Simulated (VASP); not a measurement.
Input of a VASP 6.6.1 run:

The input INCAR:

```
SYSTEM = Mg3MoS2
PREC     = Accurate       ! precision mode
ENCUT    = 520            ! plane-wave cutoff, eV
EDIFF    = 1E-6           ! SCF threshold, eV
ISMEAR   = 1              ! smearing method
SIGMA    = 0.1            ! smearing width, eV
LREAL    = .False.        ! projectors in reciprocal space
LASPH    = .True.         ! aspherical terms in the spheres
NELM     = 120            ! most SCF steps
ALGO     = Normal         ! electronic algorithm
ISIF     = 2              ! what is computed and relaxed
LWAVE    = .False.        ! write WAVECAR
LCHARG   = .False.        ! write CHGCAR
LDIPOL   = .True.       
IDIPOL   = 3            
DIPOL    = 0.5 0.5 0.508
GGA      = PS             ! functional
IVDW     = 13             ! dispersion correction
NBANDS   = 25             ! bands
GGA_COMPAT= .False.      
NELMDL   = -8
```

The input KPOINTS:

```
regular mesh
0
Gamma
  12 12 1
  0 0 0
```

The input POSCAR:

```
Mg3MoS2
1.0
    3.1251708047      0.0000000000      0.0000000000
   -1.5625854024      2.7064773081      0.0000000000
    0.0000000000      0.0000000000     33.1567271206
Mg S Mo
3 2 1
Direct
    0.6666666667      0.3333333333      0.3317577142
    0.3333333333      0.6666666667      0.4083312970
    0.6666666667      0.3333333333      0.4836385357
    0.6666666667      0.3333333333      0.5613599330
    0.6666666667      0.3333333333      0.6562577274
    0.3333333333      0.6666666667      0.6091430466
```

Potentials or basis: VASP PAW PBE potentials, release 64 (Mg, S, Mo_sv).

Launch:

```bash
$ cat potpaw_PBE.64/Mg/POTCAR potpaw_PBE.64/S/POTCAR potpaw_PBE.64/Mo_sv/POTCAR > POTCAR
$ mpirun -np 1 vasp_std > vasp.out
```

Q: What does it give for the band gap on the k mesh?

A: Zero (bands 16 and 17 overlap by 0.08 eV).

Q: Predict the largest force.

A: 0.012 eV/Å.

Q: What does it give for the dispersion energy per atom?

A: -0.137 eV.

Forces on the atoms (eV/Å):
```
Mg   0.000  0.000 -0.002
Mg   0.000  0.000  0.000
Mg   0.000  0.000 -0.005
S    0.000  0.000  0.000
S    0.000  0.000 -0.006
Mo   0.000  0.000  0.012
```

Caveat: the PAW data sets were made with another functional, which shifts forces and pressure a little.

Timing: the PBEsol+D4 single point behind this (6 atoms in its input) took 7.5 min of wall time on one MPI rank of Intel Xeon 8259CL. The host was shared with other jobs, which can slow a run.
